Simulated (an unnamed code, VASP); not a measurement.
**One calculation of Sn2GeP2, two programs**

Contents of INCAR:

```
SYSTEM = Sn2GeP2
PREC     = Accurate       ! precision mode
ENCUT    = 520            ! plane-wave cutoff, eV
EDIFF    = 1E-6           ! SCF threshold, eV
ISMEAR   = 0              ! smearing method
SIGMA    = 0.1            ! smearing width, eV
LREAL    = .FALSE.        ! projectors in reciprocal space
LASPH    = .TRUE.         ! aspherical terms in the spheres
NELM     = 60             ! most SCF steps
ALGO     = Normal         ! electronic algorithm
ISIF     = 2              ! what is computed and relaxed
LWAVE    = .FALSE.        ! write WAVECAR
LCHARG   = .FALSE.        ! write CHGCAR
GGA      = PE             ! functional
NBANDS   = 34             ! bands
```

KPOINTS

```
Automatic mesh
0
G
  4 4 4
  0 0 0
```

File POSCAR:

```
Sn2GeP2
1.0
   -2.9261477000      2.9261477000      3.7871194300
    2.9261477000     -2.9261477000      3.7871194300
    2.9261477000      2.9261477000     -3.7871194300
Sn Ge P
2 1 2
Direct
    0.2055024500      0.2055024500      0.0000000000
    0.7944975500      0.7944975500      0.0000000000
    0.5000000000      0.5000000000      0.0000000000
    0.7500000000      0.2500000000      0.5000000000
    0.2500000000      0.7500000000      0.5000000000
```

Input for the unnamed code:

```yaml
crystal:
  lattice:
    - [-2.9261477, 2.9261477, 3.78711943]
    - [2.9261477, -2.9261477, 3.78711943]
    - [2.9261477, 2.9261477, -3.78711943]
  atoms:
    - { symbol: Sn, position: [0.20550245, 0.20550245, 0.0] }
    - { symbol: Sn, position: [0.79449755, 0.79449755, 0.0] }
    - { symbol: Ge, position: [0.5, 0.5, 0.0] }
    - { symbol: P, position: [0.75, 0.25, 0.5] }
    - { symbol: P, position: [0.25, 0.75, 0.5] }
basis:
  ecutwfc: 420
kpoints:
  mp_grid: { grid: [4, 4, 4] }
hamiltonian:
  xc: pbe
scf:
  occupations: { method: gaussian, width: 0.1 }
  lower_state_search: "off"
output:
  forces: true
  stress: true
  eigenvalues: true
```

Alike in both runs: task single point; functional PBE; k mesh 4 × 4 × 4; occupations gaussian, width 0.1 eV; no spin polarisation.

```csv
,VASP,unnamed code
version,VASP 6.6.1,unnamed code
potentials or method,"VASP PAW PBE potentials, release 64 (Sn_d, Ge_d, P)","scalar-relativistic, plane waves, PAW"
plane-wave cutoff (eV),520,420
valence electrons in the cell,52,52
```

The unnamed code gave:

| Quantity | Value |
| --- | --- |
| gap on the k mesh at the Fermi level (eV) | none |
| pressure (GPa) | 5.1 |
| traceless stress, the component that is largest in VASP (GPa) | 24.25 |
| rms of the force components (eV/Å) | 2.064 |

Question: Which values does VASP return?

Answer: gap on the k mesh at the Fermi level (eV): none; pressure (GPa): 5.0; traceless stress, the component that is largest in VASP (GPa): 24.17; rms of the force components (eV/Å): 2.059.

Atom by atom the forces differ by 0.005 eV/Å (rms over components). A gap of «none» marks a metal or a gap that the smearing closes. The functional is the same, so the differences come from potentials, cutoffs and numerics.

The k mesh is coarse, so the values compare programs but aren't converged.

How long it took:

- unnamed code: 3.6 s of wall time on 1 thread of an Arm Neoverse V2, started by `dft run input.yaml --threads 1 --pin off --max-ram 2560MiB --backend cpu --events-out ev --progress --plain --runs-dir out`.

Each time is that of a single run on a host shared with other jobs, which can slow it. A run may also have computed things that aren't shown. The unnamed code was a development build. These times show the scale of the cost.
